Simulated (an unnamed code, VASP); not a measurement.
## GaSb: VASP beside the unnamed code

File INCAR:

```
PREC = Accurate
ENCUT = 520
EDIFF = 1E-6
ISMEAR = 0
SIGMA = 0.15
LREAL = F
LASPH = T
NELM = 60
ALGO = Normal
ISIF = 2
LWAVE = F
LCHARG = F
GGA = PE
NBANDS = 16
```

The input KPOINTS:

```
regular mesh
0
Gamma
  14 14 14
```

POSCAR

```
GaSb
1.0
    0.0000000000      2.9825250000      2.9060500000
    2.9825250000      0.0000000000      2.9060500000
    2.9825250000      2.9825250000      0.0000000000
Ga Sb
1 1
Direct
    0.0000000000      0.0000000000      0.0000000000
    0.7500000000      0.7500000000      0.7500000000
```

Input for the unnamed code:

```yaml
crystal:
  lattice:
    - [0.0, 2.982525, 2.90605]
    - [2.982525, 0.0, 2.90605]
    - [2.982525, 2.982525, 0.0]
  atoms:
    - { symbol: Ga, position: [0.0, 0.0, 0.0] }
    - { symbol: Sb, position: [0.75, 0.75, 0.75] }
basis:
  ecutwfc: 420
kpoints:
  mp_grid: { grid: [14, 14, 14] }
hamiltonian:
  xc: pbe
scf:
  occupations: { method: gaussian, width: 0.15 }
output:
  forces: true
  stress: true
  eigenvalues: true
```

Change from the starting cell: strain -0.025 along x and y, -0.050 along z, atoms carried along.

Alike in both runs: task single point; functional PBE; k mesh 14 × 14 × 14; occupations gaussian, width 0.15 eV; no spin polarisation.

|  | VASP | unnamed code |
| --- | --- | --- |
| version | VASP 6.6.1 | unnamed code |
| potentials or method | VASP PAW PBE potentials, release 64 (Ga_d, Sb) | scalar-relativistic, plane waves, PAW |
| plane-wave cutoff (eV) | 520 | 420 |
| valence electrons in the cell | 18 | 28 |

```tsv
	VASP	unnamed code	unnamed code less VASP
gap on the k mesh at the Fermi level (eV)	0.45	0.47	+0.014
least direct gap on the mesh (eV)	0.68	0.68	-0.005
pressure (GPa)	9.6	9.5	-0.11
traceless stress, the component that is largest in VASP (GPa)	0.69	0.69	+0.001
```

The functional is the same, so the differences come from potentials, cutoffs and numerics. VASP's potentials hold 18 valence electrons a cell and the unnamed code's 28, so a difference there can come from the potentials and not from the codes.

Neither program's run includes spin-orbit coupling.

Run times:

- unnamed code: 5.5 s of wall time on 1 thread of an AMD EPYC 9R45 (Zen 5), started by `dft run input.yaml --threads 1 --pin off --max-ram 2560MiB --backend cpu --events-out ev --progress --plain --runs-dir out`.

Each run was timed once on a shared host, so it is rough. A run may also have computed things that aren't shown. The unnamed code was a development build. These times show the scale of the cost.
